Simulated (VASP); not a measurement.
# W (Pmm2) in VASP: single point with PBEsol

Aim: the single point of W with PBEsol.

Everything below comes from runs of VASP 6.6.1. Logs are shortened: lines on timing, memory, paths and dates and some standing lists are left out, and cuts for length are marked.

## 1. The cell of the first run

It takes space group Pmm2 (No. 25, orthorhombic). Conventional cell: a = 5.032 Å, b = 5.032 Å, c = 5.032 Å, α = 90.00°, β = 90.00°, γ = 90.00°. W (site symmetry mm2) has 12 W at 2.55 to 3.08 Å within 3.4 Å. W (site symmetry mm2) has 12 W at 2.81 Å within 3.7 Å. W (site symmetry mm2) has 14 W at 2.52 to 3.08 Å within 3.3 Å. W (site symmetry mm2) has 14 W at 2.52 to 3.08 Å within 3.3 Å. Within 3.3 Å of W (site symmetry m) lie 14 W at 2.52 to 3.08 Å. W (site symmetry m) has 14 W at 2.52 to 3.08 Å within 3.3 Å.

## 2. Single point, PBEsol (atom 1 (W) moved +0.300 Å along Cartesian [0 0 1])

The input, INCAR:

```
PREC = Accurate
ENCUT = 520
EDIFF = 1E-6
ISMEAR = 0
SIGMA = 0.15
LREAL = F
LASPH = T
NELM = 60
ALGO = Fast
ISIF = 2
LWAVE = F
LCHARG = F
GGA = PS
NBANDS = 66
```

The input, KPOINTS:

```
regular mesh
0
Gamma
  8 8 8
```

The input, POSCAR:

```
W
1.0
    5.0320434147      0.0000000000      0.0000000000
    0.0000000000      5.0320434147      0.0000000000
    0.0000000000      0.0000000000      5.0320434147
W
8
Direct
    0.0000000000      0.0000000000      0.0596179276
    0.5000000000      0.5000000000      0.5000000000
    0.0000000000      0.5000000000      0.2500000000
    0.0000000000      0.5000000000      0.7500000000
    0.2500000000      0.0000000000      0.5000000000
    0.7500000000      0.0000000000      0.5000000000
    0.5000000000      0.7500000000      0.0000000000
    0.5000000000      0.2500000000      0.0000000000
```

Potentials or basis: VASP PAW PBE potentials, release 64 (W_sv).

Launch:

```bash
cat potpaw_PBE.64/W_sv/POTCAR > POTCAR
mpirun -np 1 vasp_std > vasp.out
```

OUTCAR:

```text
PREC = Accurate
   ENCUT = 520
   EDIFF = 1E-6
   ISMEAR = 0
   LREAL = F
   LASPH = T
   NELM = 60
   ISIF = 2
   GGA = PS

 ion  position               nearest neighbor table
   1  0.000  0.000  0.060-   5 2.55   6 2.55   3 2.69   3 2.69   8 2.83   7 2.83   7 2.83   8 2.83
                             4 2.96   4 2.96   5 3.08   6 3.08
   2  0.500  0.500  0.500-   3 2.81   4 2.81   5 2.81   6 2.81   7 2.81   8 2.81   7 2.81   8 2.81
                             5 2.81   6 2.81   3 2.81   4 2.81
   3  0.000  0.500  0.250-   4 2.52   4 2.52   1 2.69   1 2.69   2 2.81   2 2.81   8 3.08   5 3.08
                             6 3.08   5 3.08   6 3.08   7 3.08   7 3.08   8 3.08
   4  0.000  0.500  0.750-   3 2.52   3 2.52   2 2.81   2 2.81   1 2.96   1 2.96   8 3.08   5 3.08
                             6 3.08   5 3.08   6 3.08   7 3.08   7 3.08   8 3.08
   5  0.250  0.000  0.500-   6 2.52   6 2.52   1 2.55   2 2.81   2 2.81   7 3.08   8 3.08   7 3.08
                             8 3.08   4 3.08   3 3.08   4 3.08   3 3.08   1 3.08
   6  0.750  0.000  0.500-   5 2.52   5 2.52   1 2.55   2 2.81   2 2.81   7 3.08   8 3.08   7 3.08
                             8 3.08   4 3.08   3 3.08   4 3.08   3 3.08   1 3.08
   7  0.500  0.750  0.000-   8 2.52   8 2.52   2 2.81   2 2.81   1 2.83   1 2.83   3 3.08   4 3.08
                             5 3.08   6 3.08   5 3.08   6 3.08   3 3.08   4 3.08
   8  0.500  0.250  0.000-   7 2.52   7 2.52   2 2.81   2 2.81   1 2.83   1 2.83   3 3.08   4 3.08
                             5 3.08   6 3.08   5 3.08   6 3.08   3 3.08   4 3.08

  LATTYP: Found a simple cubic cell.
 ALAT       =     5.0320434147

  Lattice vectors:

 A1 = (   5.0320434147,   0.0000000000,   0.0000000000)
 A2 = (   0.0000000000,   5.0320434147,   0.0000000000)
 A3 = (   0.0000000000,   0.0000000000,   5.0320434147)

Analysis of symmetry for initial positions (statically):
=====================================================================
 Subroutine PRICEL returns:
 Original cell was already a primitive cell.

 Routine SETGRP: Setting up the symmetry group for a
 simple cubic supercell.

 Subroutine GETGRP returns: Found  4 space group operations
 (whereof  4 operations were pure point group operations)
 out of a pool of 48 trial point group operations.

The static configuration has the point symmetry C_2v.

Analysis of symmetry for dynamics (positions and initial velocities):
=====================================================================
 Subroutine PRICEL returns:
 Original cell was already a primitive cell.

 Routine SETGRP: Setting up the symmetry group for a
 simple cubic supercell.

 Subroutine GETGRP returns: Found  4 space group operations
 (whereof  4 operations were pure point group operations)
 out of a pool of 48 trial point group operations.

The dynamic configuration has the point symmetry C_2v.

 Subroutine INISYM returns: Found  4 space group operations
 (whereof  4 operations are pure point group operations),
 and found     1 'primitive' translations

----------------------------------------------------------------------------------------

                                     Primitive cell

  volume of cell :     127.4187

  direct lattice vectors                    reciprocal lattice vectors
     5.032043415  0.000000000  0.000000000     0.198726425  0.000000000  0.000000000
     0.000000000  5.032043415  0.000000000     0.000000000  0.198726425  0.000000000
     0.000000000  0.000000000  5.032043415     0.000000000  0.000000000  0.198726425

  length of vectors
     5.032043415  5.032043415  5.032043415     0.198726425  0.198726425  0.198726425

  position of ions in fractional coordinates (direct lattice)
     0.000000000  0.000000000  0.059617928
     0.500000000  0.500000000  0.500000000
     0.000000000  0.500000000  0.250000000
     0.000000000  0.500000000  0.750000000
     0.250000000  0.000000000  0.500000000
     0.750000000  0.000000000  0.500000000
     0.500000000  0.750000000  0.000000000
     0.500000000  0.250000000  0.000000000

  ion indices of the primitive-cell ions
   primitive index   ion index
                 1           1
                 2           2
                 3           3
                 4           4
                 5           5
                 6           6
                 7           7
                 8           8

----------------------------------------------------------------------------------------

 KPOINTS: regular mesh

Automatic generation of k-mesh.
 Grid dimensions read from file:
 generate k-points for:    8    8    8

 Generating k-lattice:

  Cartesian coordinates                     Fractional coordinates (reciprocal lattice)
     0.024840803  0.000000000  0.000000000     0.125000000  0.000000000  0.000000000
     0.000000000  0.024840803  0.000000000     0.000000000  0.125000000  0.000000000
     0.000000000  0.000000000  0.024840803     0.000000000  0.000000000  0.125000000

  Length of vectors
     0.024840803  0.024840803  0.024840803

  Shift w.r.t. Gamma in fractional coordinates (k-lattice)
     0.000000000  0.000000000  0.000000000

 Subroutine IBZKPT returns following result:
 ===========================================

 Found    125 irreducible k-points:

 Following reciprocal coordinates:
            Coordinates               Weight
  0.000000  0.000000  0.000000      1.000000
  0.125000  0.000000  0.000000      2.000000
  0.000000  0.125000  0.000000      2.000000
  0.000000  0.000000  0.125000      2.000000
  0.250000  0.000000  0.000000      2.000000
  0.000000  0.250000  0.000000      2.000000
[... 16 lines left out ...]
  0.375000  0.125000  0.000000      4.000000
  0.000000  0.375000  0.125000      4.000000
 [... further k-points ...]
   k-points           NKPTS =    125   k-points in BZ     NKDIM =    125   number of bands    NBANDS=     66
   number of dos      NEDOS =    301   number of ions     NIONS =      8
   total plane-waves  NPLWV =  64000
   dimension x,y,z NGX =    40 NGY =   40 NGZ =   40
   dimension x,y,z NGXF=    80 NGYF=   80 NGZF=   80
   ions per type =               8
   NGX,Y,Z   is equivalent  to a cutoff of  13.21, 13.21, 13.21 a.u.
   NGXF,Y,Z  is equivalent  to a cutoff of  26.43, 26.43, 26.43 a.u.
 SYSTEM =  unknown system
   PREC   = accura    normal or accurate (medium, high low for compatibility)
   ISTART =      0    job   : 0-new  1-cont  2-samecut
   ICHARG =      2    charge: 1-file 2-atom 10-const
   ISPIN  =      1    spin polarized calculation?
   LNONCOLLINEAR =      F non collinear calculations
   LSORBIT =      F    spin-orbit coupling
   LASPH  =      T    aspherical Exc in radial PAW
   ENCUT  =  520.0 eV  38.22 Ry    6.18 a.u.   9.36  9.36  9.36*2*pi/ulx,y,z
   NELM   =     60;   NELMIN=  2; NELMDL= -5     # of ELM steps
   EDIFF  = 0.1E-05   stopping-criterion for ELM
   LREAL  =      F    real-space projection
   EDIFFG = 0.1E-04   stopping-criterion for IOM
   NSW    =      0    number of steps for IOM
   IBRION =     -1    ionic relax: 0-MD 1-quasi-New 2-CG
   NFREE  =      0    steps in history (QN), initial steepest desc. (CG)
   ISIF   =      2    stress and relaxation
   ISYM   =      2    0-nonsym 1-usesym 2-fastsym
   POTIM  = 0.5000    time-step for ionic-motion
   TEBEG  =    0.0;   TEEND  =   0.0 temperature during run
   PSTRESS=    0.0 pullay stress
   NELECT =     112.0000    total number of electrons
   NUPDOWN=      -1.0000    fix difference up-down
   EMIN   =  10.00;   EMAX   =-10.00  energy-range for DOS
   EFERMI =   0.00;   METHOD = LEGACY
   ISMEAR =     0;   SIGMA  =   0.15  broadening in eV -4-tet -1-fermi 0-gaus
   EFERMI_NEDOS =   21; number of points for ismear=-14 and -15
   IALGO  =     68    algorithm
   IMIX   =      4    mixing-type and parameters
     AMIX     =   0.40;   BMIX     =  1.00
     AMIX_MAG =   1.60;   BMIX_MAG =  1.00
  volume/ion in A,a.u.               =      15.93       107.48
  Fermi-wavevector in a.u.,A,eV,Ry     =   1.568206  2.963480 33.460403  2.459270
  Thomas-Fermi vector in A             =   2.670272
   LORBIT       =      0    0 simple, 1 ext, 2 COOP (PROOUT), +10 PAW based schemes
   GGA     = PS    functional components
   LHFCALC =     F    Hartree Fock is set to
   AEXX    =    0.0000 exact exchange contribution
   IVDW    =     0    specifies the selected vdW correction
   LEPSILON=     F    determine dielectric tensor
   LRPA    =     F    only Hartree local field effects (RPA)
 non-spin polarized calculation
 RMM-DIIS sequential band-by-band and
 Gauss-broadening in eV      SIGMA  =   0.15
  energy-cutoff  :      520.00
  volume of cell :      127.42
 maximum number of plane-waves:      3468
 NGX is ok and might be reduce to    40

 number of electron     111.9999962 magnetization

 Free energy of the ion-electron system (eV)
  ---------------------------------------------------
  ext. energy  EPLUGINS =         0.00000000
  ---------------------------------------------------
  free energy    TOTEN  =      -108.83501230 eV

  energy without entropy =     -108.80313221  energy(sigma->0) =     -108.81907225

 E-fermi :  10.9562     XC(G=0): -13.7074

 val. band max:       10.9548783484   @ k =   0.5000   0.0000   0.3750
 cond. band min:      10.9609869536   @ k =   0.2500   0.0000   0.5000
 fundamental gap:      0.0061086053
 Fermi energy:        10.9561604024

 k-point     1 :       0.0000    0.0000    0.0000
  band No.  band energies     occupation
      1     -63.0034      2.00000
      2     -62.9639      2.00000
      3     -62.9127      2.00000
      4     -62.8110      2.00000
      5     -62.7913      2.00000
      6     -62.7466      2.00000
[... 58 lines left out ...]
     65      13.3212      0.00000
     66      13.9760      0.00000

 k-point     2 :       0.1250    0.0000    0.0000
  band No.  band energies     occupation
      1     -63.0012      2.00000
      2     -62.9649      2.00000
      3     -62.9072      2.00000
      4     -62.8110      2.00000
      5     -62.7914      2.00000
      6     -62.7534      2.00000
[... 58 lines left out ...]
     65      13.7290      0.00000
     66      13.8054      0.00000

 k-point     3 :       0.0000    0.1250    0.0000
  band No.  band energies     occupation
      1     -62.9998      2.00000
      2     -62.9608      2.00000
      3     -62.9128      2.00000
      4     -62.8174      2.00000
      5     -62.7910      2.00000
      6     -62.7466      2.00000
[... 1438 lines left out ...]
     65      13.5133      0.00000
     66      13.9991      0.00000

 k-point    24 :       0.0000    0.3750    0.1250
  band No.  band energies     occupation
      1     -62.9798      2.00000
      2     -62.9330      2.00000
      3     -62.9092      2.00000
      4     -62.8614      2.00000
      5     -62.7952      2.00000
      6     -62.7466      2.00000
[... 58 lines left out ...]
     65      13.4509      0.00000
     66      14.0674      0.00000

 [... further k-points ...]

------------------------ aborting loop because EDIFF is reached ----------------------------------------

  FORCE on cell =-STRESS in cart. coord.  units (eV):
  Direction    XX          YY          ZZ          XY          YZ          ZX
  --------------------------------------------------------------------------------------
  -------------------------------------------------------------------------------------
  Total        3.0636074      1.9704443      4.0582898      0.0000000      0.0000000      0.0000000
  in kB       38.5221526     24.7765945     51.0294049      0.0000000      0.0000000      0.0000000
  external PRESSURE =      38.1093840 kB  Pullay stress =       0.0000000 kB

 VOLUME and BASIS-vectors are now :
 -----------------------------------------------------------------------------
  energy-cutoff  :      520.00
  volume of cell :      127.42
      direct lattice vectors                 reciprocal lattice vectors
     5.032043415  0.000000000  0.000000000     0.198726425  0.000000000  0.000000000
     0.000000000  5.032043415  0.000000000     0.000000000  0.198726425  0.000000000
     0.000000000  0.000000000  5.032043415     0.000000000  0.000000000  0.198726425

 POSITION                                       TOTAL-FORCE (eV/Angst)
 -----------------------------------------------------------------------------------
      0.00000      0.00000      0.30000         0.000000      0.000000     -5.689289
      2.51602      2.51602      2.51602         0.000000      0.000000      0.368759
      0.00000      2.51602      1.25801         0.000000      0.000000      0.491609
      0.00000      2.51602      3.77403         0.000000      0.000000      0.404388
      1.25801      0.00000      2.51602         0.297859      0.000000      2.007573
      3.77403      0.00000      2.51602        -0.297859     -0.000000      2.007573
      2.51602      3.77403      0.00000         0.000000     -0.135986      0.204694
      2.51602      1.25801      0.00000         0.000000      0.135986      0.204694
 -----------------------------------------------------------------------------------
    total drift:                                0.000000     -0.000000     -0.000120

  FREE ENERGIE OF THE ION-ELECTRON SYSTEM (eV)
  ---------------------------------------------------
  free  energy   TOTEN  =      -108.8350122978 eV

  energy  without entropy=     -108.8031322082  energy(sigma->0) =     -108.81907225
```

It took 17 min on 1 thread of Oxide Virtual Turin-like, shared host; peak memory 0.7 GiB.

What came out:

```yaml
Free_energy: -108.8350 eV
Pressure: 3.8 GPa
Largest_force: 5.689 eV/Å
Band_gap_on_the_k_mesh: zero (bands 56 and 57 overlap by 0.76 eV)
```

Forces on the atoms (eV/Å):
```
W    0.000  0.000 -5.689
W    0.000  0.000  0.369
W    0.000  0.000  0.492
W    0.000  0.000  0.404
W    0.298  0.000  2.008
W   -0.298  0.000  2.008
W    0.000 -0.136  0.205
W    0.000  0.136  0.205
```

Stress tensor (GPa, compression positive):
```
3.85 0.00 0.00
0.00 2.48 0.00
0.00 0.00 5.10
```

Levels at points of the mesh, in eV from the Fermi level:
```csv
k point,band 54,band 55,band 56,band 57,band 58,band 59
"(0.00, 0.00, 0.00)",-1.17,-0.72,-0.31,-0.29,1.18,1.28
"(0.50, 0.00, 0.00)",-0.94,-0.91,-0.66,0.44,0.63,0.89
"(0.00, 0.50, 0.00)",-1.07,-0.89,-0.68,0.14,0.63,0.81
"(0.00, 0.00, 0.50)",-0.99,-0.79,-0.70,0.43,0.63,0.75
"(0.50, 0.50, 0.00)",-0.98,-0.89,0.30,0.35,0.62,0.63
"(0.00, 0.50, 0.50)",-0.97,-0.74,0.25,0.36,0.40,0.60
"(0.50, 0.00, 0.50)",-0.96,-0.41,-0.18,0.27,0.30,0.82
"(0.50, 0.50, 0.50)",-1.28,-1.16,-1.12,1.00,1.24,1.29
```

Caveat: the cell differs from its parent crystal (atom 1 (W) moved +0.300 Å along Cartesian [0 0 1]); the cell stands under pressure; the PAW data sets were made with another functional, which shifts forces and pressure a little; spin-orbit coupling is left out, which moves the levels of the heavy elements.
